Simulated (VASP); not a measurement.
# ScAl3 (Pm-3m) in VASP: single point with r2SCAN+rVV10

Aim: the single point of ScAl3 with r2SCAN+rVV10.

Everything below comes from runs of VASP 6.6.1. Logs are shortened: lines on timing, memory, paths and dates and some standing lists are left out, and cuts for length are marked.

### 1 The cell of the first run

Symmetry: Pm-3m, No. 221, cubic system. The conventional cell has a = 4.079 Å, b = 4.079 Å, c = 4.079 Å, α = 90.00°, β = 90.00°, γ = 90.00°. Al (site symmetry 4/mmm) has 8 Al at 2.88 Å and 4 Sc at 2.88 Å within 3.8 Å. Sc (site symmetry m-3m) has 12 Al at 2.88 Å within 3.8 Å.

### 2 Single point, r2SCAN+rVV10

Input file POSCAR:

```
ScAl3
1.0
    4.0792739987      0.0000000000      0.0000000000
    0.0000000000      4.0792739987      0.0000000000
    0.0000000000      0.0000000000      4.0792739987
Al Sc
3 1
Direct
    0.0000000000      0.5000000000      0.5000000000
    0.5000000000      0.0000000000      0.5000000000
    0.5000000000      0.5000000000      0.0000000000
    0.0000000000      0.0000000000      0.0000000000
```

Input file INCAR.step1:

```
SYSTEM = ScAl3
PREC = Accurate ; ENCUT = 550
ISMEAR = 0 ; SIGMA = 0.1
LREAL = .FALSE. ; LASPH = .TRUE.
NELM = 120 ; NBANDS = 18
GGA = PE ; ALGO = Normal
EDIFF = 1E-5 ; LWAVE = .TRUE.
LCHARG = .FALSE. ; GGA_COMPAT = .FALSE.
```

Input file INCAR.step2:

```
SYSTEM = ScAl3
PREC = Accurate ; ENCUT = 550
EDIFF = 1E-6 ; ISMEAR = 0
SIGMA = 0.1 ; LREAL = .FALSE.
LASPH = .TRUE. ; NELM = 120
ALGO = Normal ; ISIF = 2
LWAVE = .FALSE. ; LCHARG = .FALSE.
METAGGA = R2SCAN ; LMIXTAU = .TRUE.
LUSE_VDW = .TRUE. ; IVDW_NL = 2
BPARAM = 11.95 ; CPARAM = 0.0093
NBANDS = 18 ; ISTART = 1
GGA_COMPAT = .FALSE.
```

Input file KPOINTS:

```
Automatic mesh
0
G
  10 10 10
  0 0 0
```

Potentials or basis: VASP PAW PBE potentials, release 64 (Al, Sc_sv).

Run with:

```sh
$ cat potpaw_PBE.64/Al/POTCAR potpaw_PBE.64/Sc_sv/POTCAR > POTCAR
$ cp INCAR.step1 INCAR
$ mpirun -np 1 vasp_std > vasp.out
$ cp INCAR.step2 INCAR
$ mpirun -np 1 vasp_std > vasp.out
```

OUTCAR:

```text
SYSTEM = ScAl3
   PREC = Accurate
   ENCUT = 550
   EDIFF = 1E-6
   ISMEAR = 0
   LREAL = .FALSE.
   LASPH = .TRUE.
   NELM = 120
   ISIF = 2
   METAGGA = R2SCAN
   IVDW_NL = 2
   BPARAM = 11.95
   ISTART = 1

 ion  position               nearest neighbor table
   1  0.000  0.500  0.500-   2 2.88   3 2.88   4 2.88   3 2.88   4 2.88   2 2.88   4 2.88   4 2.88
                             2 2.88   3 2.88   3 2.88   2 2.88
   2  0.500  0.000  0.500-   1 2.88   3 2.88   4 2.88   3 2.88   4 2.88   1 2.88   3 2.88   3 2.88
                             1 2.88   4 2.88   4 2.88   1 2.88
   3  0.500  0.500  0.000-   1 2.88   2 2.88   4 2.88   1 2.88   2 2.88   2 2.88   4 2.88   2 2.88
                             1 2.88   4 2.88   1 2.88   4 2.88
   4  0.000  0.000  0.000-   1 2.88   2 2.88   3 2.88   1 2.88   2 2.88   1 2.88   3 2.88   1 2.88
                             2 2.88   3 2.88   2 2.88   3 2.88

  LATTYP: Found a simple cubic cell.
 ALAT       =     4.0792739987

  Lattice vectors:

 A1 = (   4.0792739987,   0.0000000000,   0.0000000000)
 A2 = (   0.0000000000,   4.0792739987,   0.0000000000)
 A3 = (   0.0000000000,   0.0000000000,   4.0792739987)

Analysis of symmetry for initial positions (statically):
=====================================================================
 Subroutine PRICEL returns:
 Original cell was already a primitive cell.

 Routine SETGRP: Setting up the symmetry group for a
 simple cubic supercell.

 Subroutine GETGRP returns: Found 48 space group operations
 (whereof 48 operations were pure point group operations)
 out of a pool of 48 trial point group operations.

The static configuration has the point symmetry O_h .

Analysis of symmetry for dynamics (positions and initial velocities):
=====================================================================
 Subroutine PRICEL returns:
 Original cell was already a primitive cell.

 Routine SETGRP: Setting up the symmetry group for a
 simple cubic supercell.

 Subroutine GETGRP returns: Found 48 space group operations
 (whereof 48 operations were pure point group operations)
 out of a pool of 48 trial point group operations.

The dynamic configuration has the point symmetry O_h .

 Subroutine INISYM returns: Found 48 space group operations
 (whereof 48 operations are pure point group operations),
 and found     1 'primitive' translations

----------------------------------------------------------------------------------------

                                     Primitive cell

  volume of cell :      67.8811

  direct lattice vectors                    reciprocal lattice vectors
     4.079273999  0.000000000  0.000000000     0.245141660  0.000000000  0.000000000
     0.000000000  4.079273999  0.000000000     0.000000000  0.245141660  0.000000000
     0.000000000  0.000000000  4.079273999     0.000000000  0.000000000  0.245141660

  length of vectors
     4.079273999  4.079273999  4.079273999     0.245141660  0.245141660  0.245141660

  position of ions in fractional coordinates (direct lattice)
     0.000000000  0.500000000  0.500000000
     0.500000000  0.000000000  0.500000000
     0.500000000  0.500000000  0.000000000
     0.000000000  0.000000000  0.000000000

  ion indices of the primitive-cell ions
   primitive index   ion index
                 1           1
                 2           2
                 3           3
                 4           4

----------------------------------------------------------------------------------------

 KPOINTS: Automatic mesh

Automatic generation of k-mesh.
 Grid dimensions read from file:
 generate k-points for:   10   10   10

 Generating k-lattice:

  Cartesian coordinates                     Fractional coordinates (reciprocal lattice)
     0.024514166  0.000000000  0.000000000     0.100000000  0.000000000  0.000000000
     0.000000000  0.024514166  0.000000000     0.000000000  0.100000000  0.000000000
     0.000000000  0.000000000  0.024514166     0.000000000  0.000000000  0.100000000

  Length of vectors
     0.024514166  0.024514166  0.024514166

  Shift w.r.t. Gamma in fractional coordinates (k-lattice)
     0.000000000  0.000000000  0.000000000

 Subroutine IBZKPT returns following result:
 ===========================================

 Found     56 irreducible k-points:

 Following reciprocal coordinates:
            Coordinates               Weight
  0.000000  0.000000  0.000000      1.000000
  0.100000  0.000000  0.000000      6.000000
  0.200000  0.000000  0.000000      6.000000
  0.300000  0.000000  0.000000      6.000000
  0.400000  0.000000  0.000000      6.000000
  0.500000  0.000000  0.000000      3.000000
[... 16 lines left out ...]
  0.200000  0.100000  0.100000     24.000000
  0.300000  0.100000  0.100000     24.000000
 [... further k-points ...]
   k-points           NKPTS =     56   k-points in BZ     NKDIM =     56   number of bands    NBANDS=     18
   number of dos      NEDOS =    301   number of ions     NIONS =      4
   total plane-waves  NPLWV =  32768
   dimension x,y,z NGX =    32 NGY =   32 NGZ =   32
   dimension x,y,z NGXF=    64 NGYF=   64 NGZF=   64
   ions per type =               3   1
   NGX,Y,Z   is equivalent  to a cutoff of  13.04, 13.04, 13.04 a.u.
   NGXF,Y,Z  is equivalent  to a cutoff of  26.08, 26.08, 26.08 a.u.
 SYSTEM =  ScAl3
   PREC   = accura    normal or accurate (medium, high low for compatibility)
   ISTART =      1    job   : 0-new  1-cont  2-samecut
   ICHARG =      0    charge: 1-file 2-atom 10-const
   ISPIN  =      1    spin polarized calculation?
   LNONCOLLINEAR =      F non collinear calculations
   LSORBIT =      F    spin-orbit coupling
   LASPH  =      T    aspherical Exc in radial PAW
   ENCUT  =  550.0 eV  40.42 Ry    6.36 a.u.   7.80  7.80  7.80*2*pi/ulx,y,z
   NELM   =    120;   NELMIN=  2; NELMDL=  0     # of ELM steps
   EDIFF  = 0.1E-05   stopping-criterion for ELM
   LREAL  =      F    real-space projection
   EDIFFG = 0.1E-04   stopping-criterion for IOM
   NSW    =      0    number of steps for IOM
   IBRION =     -1    ionic relax: 0-MD 1-quasi-New 2-CG
   NFREE  =      0    steps in history (QN), initial steepest desc. (CG)
   ISIF   =      2    stress and relaxation
   ISYM   =      2    0-nonsym 1-usesym 2-fastsym
   POTIM  = 0.5000    time-step for ionic-motion
   TEBEG  =    0.0;   TEEND  =   0.0 temperature during run
   PSTRESS=    0.0 pullay stress
   NELECT =      20.0000    total number of electrons
   NUPDOWN=      -1.0000    fix difference up-down
   EMIN   =  10.00;   EMAX   =-10.00  energy-range for DOS
   EFERMI =   0.00;   METHOD = LEGACY
   ISMEAR =     0;   SIGMA  =   0.10  broadening in eV -4-tet -1-fermi 0-gaus
   EFERMI_NEDOS =   21; number of points for ismear=-14 and -15
   IALGO  =     38    algorithm
   IMIX   =      4    mixing-type and parameters
     AMIX     =   0.40;   BMIX     =  1.00
     AMIX_MAG =   1.60;   BMIX_MAG =  1.00
  volume/ion in A,a.u.               =      16.97       114.52
  Fermi-wavevector in a.u.,A,eV,Ry     =   1.089353  2.058579 16.145896  1.186690
  Thomas-Fermi vector in A             =   2.225554
   LORBIT       =      0    0 simple, 1 ext, 2 COOP (PROOUT), +10 PAW based schemes
   METAGGA = R2SCAN    functional components
   LHFCALC =     F    Hartree Fock is set to
   AEXX    =    0.0000 exact exchange contribution
   IVDW_NL    =     2    kernel type
   BPARAM     =11.9500
   IVDW    =     0    specifies the selected vdW correction
   LEPSILON=     F    determine dielectric tensor
   LRPA    =     F    only Hartree local field effects (RPA)
 non-spin polarized calculation
 Gauss-broadening in eV      SIGMA  =   0.10
  energy-cutoff  :      550.00
  volume of cell :       67.88
 maximum number of plane-waves:      2008
 NGX is ok and might be reduce to    32

 number of electron      20.0000002 magnetization

 Free energy of the ion-electron system (eV)
  ---------------------------------------------------
  ext. energy  EPLUGINS =         0.00000000
  ---------------------------------------------------
  free energy    TOTEN  =       -33.05734149 eV

  energy without entropy =      -33.05215635  energy(sigma->0) =      -33.05474892

 E-fermi :   7.3705     XC(G=0): -11.1606

 val. band max:        7.3060340290   @ k =   0.3000   0.3000   0.0000
 cond. band min:       7.3836181860   @ k =   0.3000   0.0000   0.0000
 fundamental gap:      0.0775841570
 Fermi energy:         7.3705002542

 k-point     1 :       0.0000    0.0000    0.0000
  band No.  band energies     occupation
      1     -43.6775      2.00000
      2     -21.4211      2.00000
      3     -21.4211      2.00000
      4     -21.4211      2.00000
      5      -3.3248      2.00000
      6       4.6301      2.00000
[... 10 lines left out ...]
     17      12.9966      0.00000
     18      12.9966      0.00000

 k-point     2 :       0.1000    0.0000    0.0000
  band No.  band energies     occupation
      1     -43.6773      2.00000
      2     -21.4247      2.00000
      3     -21.4209      2.00000
      4     -21.4209      2.00000
      5      -3.2266      2.00000
      6       3.7458      2.00000
[... 10 lines left out ...]
     17      13.0744      0.00000
     18      13.0744      0.00000

 k-point     3 :       0.2000    0.0000    0.0000
  band No.  band energies     occupation
      1     -43.6769      2.00000
      2     -21.4338      2.00000
      3     -21.4202      2.00000
      4     -21.4202      2.00000
      5      -2.9350      2.00000
      6       2.5028      2.00000
[... 10 lines left out ...]
     17      12.9264      0.00000
     18      13.2115      0.00000

 k-point     4 :       0.3000    0.0000    0.0000
  band No.  band energies     occupation
      1     -43.6765      2.00000
      2     -21.4451      2.00000
      3     -21.4193      2.00000
      4     -21.4193      2.00000
      5      -2.4607      2.00000
      6       1.2888      2.00000
[... 375 lines left out ...]
      4     -21.4239      2.00000
      5      -3.0319      2.00000
      6       3.7326      2.00000
[... 10 lines left out ...]
     17      13.2399      0.00000
     18      13.3113      0.00000

 k-point    23 :       0.2000    0.1000    0.1000
  band No.  band energies     occupation
      1     -43.6767      2.00000
      2     -21.4331      2.00000
      3     -21.4235      2.00000
      4     -21.4231      2.00000
      5      -2.7438      2.00000
      6       2.6436      2.00000
[... 10 lines left out ...]
     17      12.7527      0.00000
     18      13.1027      0.00000

 k-point    24 :       0.3000    0.1000    0.1000
  band No.  band energies     occupation
      1     -43.6762      2.00000
      2     -21.4443      2.00000
      3     -21.4225      2.00000
      4     -21.4221      2.00000
      5      -2.2757      2.00000
      6       1.4521      2.00000
[... 10 lines left out ...]
     17      12.5002      0.00000
     18      13.3637      0.00000

 [... further k-points ...]

------------------------ aborting loop because EDIFF is reached ----------------------------------------

  FORCE on cell =-STRESS in cart. coord.  units (eV):
  Direction    XX          YY          ZZ          XY          YZ          ZX
  --------------------------------------------------------------------------------------
  -------------------------------------------------------------------------------------
  Total        0.0084886      0.0084886      0.0084886      0.0000000      0.0000000      0.0000000
  in kB        0.2003535      0.2003535      0.2003535      0.0000000      0.0000000      0.0000000
  external PRESSURE =       0.2003535 kB  Pullay stress =       0.0000000 kB

 VOLUME and BASIS-vectors are now :
 -----------------------------------------------------------------------------
  energy-cutoff  :      550.00
  volume of cell :       67.88
      direct lattice vectors                 reciprocal lattice vectors
     4.079273999  0.000000000  0.000000000     0.245141660  0.000000000  0.000000000
     0.000000000  4.079273999  0.000000000     0.000000000  0.245141660  0.000000000
     0.000000000  0.000000000  4.079273999     0.000000000  0.000000000  0.245141660

 POSITION                                       TOTAL-FORCE (eV/Angst)
 -----------------------------------------------------------------------------------
      0.00000      2.03964      2.03964         0.000000      0.000000      0.000000
      2.03964      0.00000      2.03964         0.000000      0.000000      0.000000
      2.03964      2.03964      0.00000         0.000000      0.000000      0.000000
      0.00000      0.00000      0.00000         0.000000      0.000000      0.000000
 -----------------------------------------------------------------------------------
    total drift:                               -0.000000      0.000000      0.000000

  FREE ENERGIE OF THE ION-ELECTRON SYSTEM (eV)
  ---------------------------------------------------
  free  energy   TOTEN  =       -33.0573414919 eV

  energy  without entropy=      -33.0521563500  energy(sigma->0) =      -33.05474892
```

Wall time 5 min (1 thread of Intel Xeon 8481C, shared host); peak memory 0.36 GiB.

Results:

```
Free energy            : -33.0573 eV
Pressure               : 0.0 GPa
Band gap on the k mesh : zero (bands 10 and 11 overlap by 4.27 eV)
```

Caveat: the PAW data sets were made with another functional, which shifts forces and pressure a little.

The gap in the log of VASP goes by the Fermi energy; the results here count the filled bands.